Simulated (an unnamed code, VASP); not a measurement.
Two plane-wave programs on LiF

INCAR

```
PREC = Accurate
ENCUT = 750
EDIFF = 1E-6
ISMEAR = 0
SIGMA = 0.02
LREAL = False
LASPH = True
NELM = 120
ALGO = Normal
ISIF = 2
LWAVE = False
LCHARG = True
LELF = True
LVHAR = True
NBANDS = 12
GGA_COMPAT = False
```

Contents of KPOINTS:

```
regular mesh
0
Gamma
  10 10 10
```

Contents of POSCAR:

```
LiF
1.0
    0.0000000000      1.9536223519      1.9536223519
    1.9536223519      0.0000000000      1.9536223519
    1.9536223519      1.9536223519      0.0000000000
Li F
1 1
Direct
    0.0000000000      0.0000000000      0.0000000000
    0.5000000000      0.5000000000      0.5000000000
```

Input for the unnamed code:

```yaml
crystal:
  lattice:
    - [0.0, 1.9536223519, 1.9536223519]
    - [1.9536223519, 0.0, 1.9536223519]
    - [1.9536223519, 1.9536223519, 0.0]
  atoms:
    - { symbol: Li, position: [0.0, 0.0, 0.0] }
    - { symbol: F, position: [0.5, 0.5, 0.5] }
basis:
  ecutwfc: 420
kpoints:
  mp_grid: { grid: [10, 10, 10] }
  band_path:
    path:
      - [[0.0, 0.0, 0.0], [0.5, 0.0, 0.5], [0.625, 0.25, 0.625]]
      - [[0.375, 0.375, 0.75], [0.0, 0.0, 0.0], [0.5, 0.5, 0.5], [0.5, 0.25, 0.75], [0.5, 0.0, 0.5]]
    npoints: 10
hamiltonian:
  xc: lda
  pseudopotentials: { kind: paw, paw: { folder: soft_1 } }
scf:
  occupations: { method: gaussian, width: 0.02 }
  n_extra_bands: 7
output:
  forces: true
  stress: true
  eigenvalues: true
```

Alike in both runs: task single point; functional LDA; k mesh 10 × 10 × 10; occupations gaussian, width 0.02 eV; no spin polarisation.

|  | VASP | unnamed code |
| --- | --- | --- |
| version | VASP 6.6.1 | unnamed code |
| potentials or method | VASP PAW LDA potentials, release 64 (Li_sv, F), cutoff 750 eV | scalar-relativistic, plane waves, PAW |
| valence electrons in the cell | 10 | 10 |

```tsv
	VASP	unnamed code	unnamed code less VASP
gap on the k mesh at the Fermi level (eV)	9.69	9.71	+0.016
least direct gap on the mesh (eV)	9.69	9.71	+0.016
pressure (GPa)	-0.4	0.0	+0.41
```

LDA's correlation is that of Perdew and Zunger in VASP and of Perdew and Wang (1992) in the unnamed code.

Cost of the runs:

- unnamed code: 0.73 s of wall time on 2 threads of an Arm Neoverse V1, started by `dft run input.yaml --threads 2 --pin off --max-ram 5120MiB --backend cpu --events-out ev --progress --plain --runs-dir out`.

Each time is that of a single run on a host shared with other jobs, which can slow it. A time includes anything else that the run computed. The unnamed code was a development build. These times show the scale of the cost.
